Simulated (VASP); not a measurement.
# Ti7Al24 (a cell with a defect) in VASP: a series of runs, part 4 of 4

VASP 6.6.1.

### 6 Relaxation of the atoms, PBE

INCAR reads:

```
SYSTEM = Ti7Al24
  ALGO = Normal
  EDIFF = 1E-7
  EDIFFG = -0.02
  ENCUT = 450
  GGA = PE
  GGA_COMPAT = .FALSE.
  IBRION = 2
  ISIF = 2
  ISMEAR = 1
  LASPH = .TRUE.
  LCHARG = .FALSE.
  LREAL = Auto
  LWAVE = .FALSE.
  NELM = 120
  NELMIN = 4
  NSW = 90
  PREC = Accurate
  SIGMA = 0.1
```

KPOINTS reads:

```
k-points
0
G
  1 1 1
  0 0 0
```

POSCAR reads:

```
Ti7Al24
1.0
    7.6895028900      0.0000000000      0.0000000000
    0.0000000000      7.6895028900      0.0000000000
    0.0000000000      0.0000000000      8.6237151300
Ti Al
7 24
Direct
    0.0028576500      0.0044596100      0.0000309500
    0.0028638600      0.4987668300     -0.0000209500
    0.2500000000      0.2500000000      0.5000000000
    0.4971435500      0.0044789800     -0.0000229800
    0.7499845600      0.2516116000      0.4999945900
    0.4971358600      0.4987526000      0.0000285300
    0.7500019400      0.7516171800      0.4999678500
    0.0065757600      0.0081930900      0.4999629100
    0.2499951300      0.2516118500      0.0000114900
   -0.0112647800      0.2516570300      0.2503503300
    0.2500176100     -0.0096764900      0.7496419500
   -0.0112212900      0.2515822700      0.7496143200
    0.2499894100     -0.0096719800      0.2503401000
    0.0000000000      0.5000000000      0.5000000000
    0.2500061200      0.7516152100      0.0000035800
   -0.0044349300      0.7516209700      0.2487488200
    0.2500000000      0.5000000000      0.7500000000
   -0.0044234200      0.7516013500      0.7512321200
    0.2500000000      0.5000000000      0.2500000000
    0.4934825700      0.0081209400      0.4999567800
    0.7500072200      0.2516186900      0.0000005000
    0.5112497000      0.2515639200      0.2503734600
    0.7499859100     -0.0027993900      0.7512299200
    0.5112462700      0.2516401700      0.7496151700
    0.7500077100     -0.0028158400      0.2487578200
    0.5000000000      0.5000000000      0.5000000000
    0.7499924400      0.7516078600      0.0000106200
    0.5044403600      0.7515961100      0.2487631500
    0.7500217400      0.5060213700      0.7512338100
    0.5044265200      0.7516199300      0.7512243800
    0.7499757900      0.5060307300      0.2487546600
```

Potentials or basis: VASP PAW PBE potentials, release 64 (Ti_sv, Al).

Launch:

```sh
$ cat potpaw_PBE.64/Ti_sv/POTCAR potpaw_PBE.64/Al/POTCAR > POTCAR
$ mpirun -np 1 vasp_gam > vasp.out
```

OUTCAR:

```text
SYSTEM = Ti7Al24
   EDIFF = 1E-7
   EDIFFG = -0.02
   ENCUT = 450
   GGA = PE
   IBRION = 2
   ISIF = 2
   ISMEAR = 1
   LASPH = .TRUE.
   LREAL = Auto
   NELM = 120
   NELMIN = 4
   NSW = 90
   PREC = Accurate

 ion  position               nearest neighbor table
   1  0.003  0.004  0.000-   9 2.69  15 2.72  21 2.72  27 2.75  13 2.88  10 2.88  12 2.88  11 2.88
                            16 2.90  25 2.90  18 2.90  23 2.90
   2  0.003  0.499  1.000-   9 2.69  15 2.72  21 2.72  27 2.75  17 2.87  19 2.87  10 2.88  12 2.88
                            18 2.90  29 2.90  16 2.90  31 2.90
   3  0.250  0.250  0.500-   8 2.64  20 2.64  14 2.72  26 2.72  17 2.89  19 2.89  11 2.94  13 2.94
                            12 2.94  24 2.94  22 2.94  10 2.94
   4  0.497  0.004  1.000-   9 2.69  15 2.72  21 2.72  27 2.75  11 2.88  22 2.88  13 2.88  24 2.88
                            23 2.90  30 2.90  25 2.90  28 2.90
   5  0.750  0.252  0.500-  26 2.71  14 2.71  20 2.72   8 2.72  22 2.83  24 2.83  10 2.83  12 2.83
                            23 2.92  29 2.92  31 2.92  25 2.92
   6  0.497  0.499  0.000-   9 2.69  15 2.72  21 2.72  27 2.75  19 2.87  17 2.87  22 2.88  24 2.88
                            31 2.90  28 2.90  30 2.90  29 2.90
   7  0.750  0.752  0.500-  14 2.73  26 2.73  20 2.79   8 2.79  28 2.87  25 2.87  16 2.87  31 2.87
                            30 2.87  18 2.87  23 2.87  29 2.87
   8  0.007  0.008  0.500-   3 2.64   5 2.72   7 2.79  13 2.86  12 2.86  10 2.86  11 2.86  25 2.93
                            16 2.93  23 2.93  18 2.93
   9  0.250  0.252  0.000-   4 2.69   6 2.69   2 2.69   1 2.69  19 2.88  17 2.88  10 2.95  13 2.95
[... 31 lines left out ...]
  25  0.750  0.997  0.249-  16 2.67  28 2.67  22 2.68  10 2.68  27 2.86   7 2.87   1 2.90   4 2.90
[... 432 lines left out ...]

------------------------ aborting loop because EDIFF is reached ----------------------------------------
[... 125 lines left out ...]
--------------------------------------- Ionic step       11  -------------------------------------------

 number of electron     155.9999997 magnetization

 Free energy of the ion-electron system (eV)
  ---------------------------------------------------
  ext. energy  EPLUGINS =         0.00000000
  ---------------------------------------------------
  free energy    TOTEN  =      -151.94570040 eV

  energy without entropy =     -151.92370801  energy(sigma->0) =     -151.93836960

 E-fermi :   8.0961     XC(G=0): -10.5126

 val. band max:        8.0661436680   @ k =   0.0000   0.0000   0.0000
 cond. band min:       8.1235352528   @ k =   0.0000   0.0000   0.0000
 fundamental gap:      0.0573915849
 Fermi energy:         8.0960514050

 k-point     1 :       0.0000    0.0000    0.0000
  band No.  band energies     occupation
      1     -48.4924      2.00000
      2     -48.4912      2.00000
      3     -48.4911      2.00000
      4     -48.4899      2.00000
      5     -48.3598      2.00000
      6     -48.3586      2.00000
[... 82 lines left out ...]
     89       9.7919     -0.00000
     90       9.7930     -0.00000
 [bands above 90 left out]

------------------------ aborting loop because EDIFF is reached ----------------------------------------

  FORCE on cell =-STRESS in cart. coord.  units (eV):
  Direction    XX          YY          ZZ          XY          YZ          ZX
  --------------------------------------------------------------------------------------
  -------------------------------------------------------------------------------------
  Total       -5.7639696     -5.7580725      3.2181782     -0.0003695      0.0007536      0.0002437
  in kB      -18.1109542    -18.0924249     10.1118294     -0.0011610      0.0023679      0.0007659
  external PRESSURE =      -8.6971832 kB  Pullay stress =       0.0000000 kB
[... 46 lines left out ...]
  FREE ENERGIE OF THE ION-ELECTRON SYSTEM (eV)
  ---------------------------------------------------
  free  energy   TOTEN  =      -151.9457004000 eV

  energy  without entropy=     -151.9237080149  energy(sigma->0) =     -151.93836960

 reached required accuracy - stopping structural energy minimisation
```

OSZICAR:

```text
N       E                     dE             d eps       ncg     rms          rms(c)
DAV:   1     0.165008511447E+04    0.16501E+04   -0.71207E+04   212   0.150E+03
DAV:   2     0.111520461896E+03   -0.15386E+04   -0.14777E+04   196   0.441E+02
DAV:   3    -0.130771678418E+03   -0.24229E+03   -0.23274E+03   280   0.149E+02
[... 150 lines left out ...]
DAV:   6    -0.151945701840E+03    0.15185E-05   -0.30618E-05   258   0.200E-02    0.113E-02
DAV:   7    -0.151945700650E+03    0.11906E-05   -0.12248E-05   274   0.127E-02    0.648E-03
DAV:   8    -0.151945700596E+03    0.53853E-07   -0.48571E-06   264   0.959E-03    0.424E-03
DAV:   9    -0.151945700395E+03    0.20144E-06   -0.17051E-06   248   0.671E-03    0.166E-03
DAV:  10    -0.151945700400E+03   -0.54242E-08   -0.46041E-07   208   0.483E-03
  11 F= -.15194570E+03 E0= -.15193837E+03  d E =-.452202E-03
```

CONTCAR:

```text
Ti7Al24
   1.00000000000000
     7.6895028900000000    0.0000000000000000    0.0000000000000000
     0.0000000000000000    7.6895028900000000    0.0000000000000000
     0.0000000000000000    0.0000000000000000    8.6237151300000008
  Ti              Al
     7    24
Direct
     0.0027822298287378    0.9982093040703113    0.9999955709801672
     0.0027855465987625    0.5038601033354844    0.9999959863656943
     0.2500014317192774    0.2509407764009420    0.4999957945219338
     0.4972236370138214    0.9982104637300677    0.9999958653683604
     0.7500022837970566    0.2511217981218223    0.4999929006473968
     0.4972196294322375    0.5038591089613650    0.9999963129097064
[... 23 lines left out ...]
     0.5107154631976264    0.7510348969487903    0.7489775075769382
     0.7500023763361729    0.4966278698727247    0.2488363981427077

  0.00000000E+00  0.00000000E+00  0.00000000E+00
  0.00000000E+00  0.00000000E+00  0.00000000E+00
  0.00000000E+00  0.00000000E+00  0.00000000E+00
  0.00000000E+00  0.00000000E+00  0.00000000E+00
  0.00000000E+00  0.00000000E+00  0.00000000E+00
  0.00000000E+00  0.00000000E+00  0.00000000E+00
[... 23 lines left out ...]
  0.00000000E+00  0.00000000E+00  0.00000000E+00
  0.00000000E+00  0.00000000E+00  0.00000000E+00
```

It took 14 min on 1 thread of Intel Xeon 8481C, shared host; peak memory 0.44 GiB.

Results:

```yaml
Free_energy: -151.9457 eV
Energy_gained_by_relaxing: 16.4 meV/atom
Ionic_steps: 11
Pressure_after_relaxing: -0.9 GPa
Largest_force_after_relaxing: 0.018 eV/Å
```

Forces in eV/Å, atoms in the order of the input:
```
Ti   0.002  0.002  0.000
Ti   0.002 -0.001  0.000
Ti   0.000  0.010  0.000
Ti  -0.002  0.002  0.000
Ti   0.000 -0.002  0.000
Ti  -0.002 -0.001  0.000
Ti   0.000  0.005  0.000
Al   0.016 -0.009  0.000
Al   0.000 -0.004  0.000
Al   0.004 -0.001  0.000
Al   0.000 -0.004  0.005
Al   0.004 -0.001  0.000
Al   0.000 -0.004 -0.005
Al   0.014  0.008  0.000
Al   0.000 -0.003  0.000
Al   0.003  0.002 -0.008
Al   0.000 -0.002  0.005
Al   0.004  0.002  0.009
Al   0.000 -0.002 -0.005
Al  -0.016 -0.009  0.000
Al   0.000  0.002  0.000
Al  -0.004 -0.001  0.000
Al   0.000 -0.001  0.002
Al  -0.004 -0.001  0.000
Al   0.000 -0.001 -0.002
Al  -0.014  0.008  0.000
Al   0.000  0.001  0.000
Al  -0.003  0.002 -0.008
Al   0.000 -0.001  0.002
Al  -0.004  0.002  0.009
Al   0.000  0.000 -0.002
```

Stress tensor (GPa, compression positive):
```
-1.81  0.00  0.00
 0.00 -1.81  0.00
 0.00  0.00  1.01
```

The path:
| step | energy change (eV) | largest force (eV/Å) | pressure (GPa) |
| --- | --- | --- | --- |
| 1 | 0.0000 | 1.0105 | -0.67 |
| 2 | -0.2992 | 0.6912 | -0.88 |
| 3 | -0.4563 | 0.4131 | -0.99 |
| 4 | -0.4853 | 0.1433 | -0.98 |
| 5 | -0.4913 | 0.1404 | -0.95 |
| 6 | -0.5016 | 0.0894 | -0.92 |
| 7 | -0.5053 | 0.0884 | -0.88 |
| 8 | -0.5054 | 0.0662 | -0.89 |
| 9 | -0.5080 | 0.0401 | -0.87 |
| 10 | -0.5086 | 0.0362 | -0.87 |
| 11 | -0.5090 | 0.0181 | -0.87 |

Final structure:
```
CELL_PARAMETERS angstrom
7.68950 0.00000 0.00000
0.00000 7.68950 0.00000
0.00000 0.00000 8.62372
ATOMIC_POSITIONS crystal
Ti 0.00278 0.99821 0.00000
Ti 0.00279 0.50386 0.00000
Ti 0.25000 0.25094 0.50000
Ti 0.49722 0.99821 0.00000
Ti 0.75000 0.25112 0.49999
Ti 0.49722 0.50386 0.00000
Ti 0.75000 0.75097 0.49999
Al 0.00616 0.99479 0.49999
Al 0.25000 0.25112 0.99999
Al 0.99548 0.25107 0.24880
Al 0.25000 0.01183 0.74911
Al 0.99548 0.25107 0.75119
Al 0.25000 0.01182 0.25088
Al 0.00626 0.50730 0.50000
Al 0.25000 0.75107 0.99999
Al 0.98929 0.75103 0.25100
Al 0.25000 0.49035 0.74904
Al 0.98929 0.75103 0.74898
Al 0.25000 0.49035 0.25096
Al 0.49385 0.99479 0.49999
Al 0.75000 0.25096 0.00000
Al 0.50453 0.25107 0.24880
Al 0.75000 0.00547 0.75118
Al 0.50452 0.25107 0.75119
Al 0.75000 0.00547 0.24881
Al 0.49374 0.50730 0.50000
Al 0.75000 0.75096 0.00000
Al 0.51072 0.75104 0.25100
Al 0.75000 0.49663 0.75116
Al 0.51072 0.75103 0.74898
Al 0.75000 0.49663 0.24884
```

Levels at points of the mesh, in eV from the Fermi level:
```
           k point  band 76  band 77  band 78  band 79  band 80  band 81
(0.00, 0.00, 0.00)    -0.86    -0.09    -0.03     0.03     0.13     0.35
```

Caveat: the k points lie up to 0.82 Å⁻¹ apart, too coarse for converged energies, forces and pressures.

### 7 The runs side by side

```csv
task,cell,cutoff (eV),pressure (GPa),largest force (eV/Å)
single point,"as given, atomic positions A",400,-1.0,0.02
single point,"as given, atomic positions B",400,-0.9,0.02
relaxation of the atoms,"atoms relaxed, atomic positions C",450,-0.9,0.02
```

Alike in all rows: level PBE; potentials or basis VASP PAW PBE potentials, release 64 (Ti_sv, Al); no spin polarisation; k mesh 1 × 1 × 1; smearing methfessel-paxton 0.1 eV.

Caveats: all runs use coarse meshes.

Total energies depend on the potentials used, so only differences within one code and one set of settings carry meaning.
